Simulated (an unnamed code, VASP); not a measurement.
**CsLa3: VASP beside the unnamed code**

```xyz
8
Lattice="7.4541 0.0000 0.0000 -3.7271 6.4554 0.0000 0.0000 0.0000 6.8407" Properties=species:S:1:pos:R:3 pbc="T T T"
Cs    0.0000    0.0000    0.0000
Cs    0.0000    0.0000    3.4203
La   -1.6382    2.8374    1.7102
La    4.1778    0.0000    5.1305
La   -2.0889    3.6181    5.1305
La    3.2763    0.0000    1.7102
La    2.0889    3.6181    1.7102
La    1.6382    2.8374    5.1305
```

Alike in both runs: task single point; functional PBE; k mesh 6 × 6 × 6; occupations gaussian, width 0.1 eV; no spin polarisation.

|  | VASP | unnamed code |
| --- | --- | --- |
| version | VASP 6.6.1 | unnamed code |
| potentials or method | VASP PAW PBE potentials, release 64 (Cs_sv, La) | scalar-relativistic, plane waves, PAW |
| plane-wave cutoff (eV) | 520 | 420 |
| valence electrons in the cell | 84 | 84 |

VASP gave:

- gap on the k mesh at the Fermi level (eV): none
- pressure (GPa): 0.1
- rms of the force components (eV/Å): 0.004

Question: Which values does the unnamed code return?

Answer: gap on the k mesh at the Fermi level (eV): none; pressure (GPa): 0.0; rms of the force components (eV/Å): 0.001.

Atom by atom the forces differ by 0.004 eV/Å (rms over components). A gap of «none» marks a metal or a gap that the smearing closes.

Neither program's run includes spin-orbit coupling.

Time and hardware:

|  | VASP | unnamed code |
| --- | --- | --- |
| wall time | not given | 293 s |
| run on | 1 core | 1 thread |
| processor | Intel Xeon 6975P-C (Granite Rapids) | Arm Neoverse V1 |
| launch command | `mpirun -np 1 vasp_std > vasp.out` | `dft run input.yaml --threads 1 --pin off --max-ram 2560MiB --backend cpu --events-out ev --progress --plain --runs-dir out` |

Each run was timed once on a host shared with other jobs, which can slow it. A time includes anything else that the run computed. The unnamed code was a development build.
